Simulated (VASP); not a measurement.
Fe3N:

```
Fe N
1.0
     4.78900    0.00000    0.00000
    -2.39450    4.14740    0.00000
     0.00000    0.00000    4.41000
Fe N
6 2
Direct
  0.33330 0.33330 0.00000
  0.66670 0.00000 0.00000
  0.00000 0.66670 0.00000
  0.66670 0.66670 0.50000
  0.00000 0.33330 0.50000
  0.33330 0.00000 0.50000
  0.33333 0.66667 0.25000
  0.66667 0.33333 0.75000
```

Base run:

| Quantity | Value |
| --- | --- |
| Program | VASP 6.6.1 |
| Functional | LDA |
| Potentials or basis | VASP PAW LDA potentials, release 64 (Fe, N) |
| Cutoff | 520 eV |
| k mesh | 5 × 5 × 5 |
| Occupations | gaussian, width 0.03 eV |
| Spin | collinear spin, ferrimagnetic start |
| Starting moments | [4.0, -4.0, -4.0, 4.0, -4.0, -4.0, 0.0, 0.0] μB |
| Hubbard terms | Fe d U = 4.9 eV |

Its results: pressure 1.7 GPa; net moment -5.93 μB per cell; site moments Fe +3.05, -3.06 (each value once); N +0.00 μB; largest force 0.599 eV/Å.

**Question.** The run is repeated on the same cell with these changes: spin from collinear spin, ferrimagnetic start to collinear spin, ferromagnetic start; moments at the start from [4.0, -4.0, -4.0, 4.0, -4.0, -4.0, 0.0,  to [3.05, 3.05, 3.05, 3.05, 3.05, 3.05, 0.0. What comes out?

**Answer.** Pressure -1.6 GPa; net moment 18.70 μB per cell; site moments Fe +3.21; N +0.07 μB; largest force 0.979 eV/Å.

Caveats: the stress differs along the axes, from -2 to 5 GPa (at least some runs); the stress differs along the axes, from -4 to 2 GPa (at least some runs); the run started ferromagnetic, and an antiferromagnetic order may lie lower in energy (at least some runs).

Time and hardware: of two timed runs behind this (LDA+U single point; inputs of 8 atoms), the shorter took 12 min of wall time and the longer 15 min, on one MPI rank of Intel Xeon Platinum 8259CL (Skylake/Cascade Lake). Launch command: `mpirun -np 1 vasp_std > vasp.out`. The hosts were shared with other jobs.
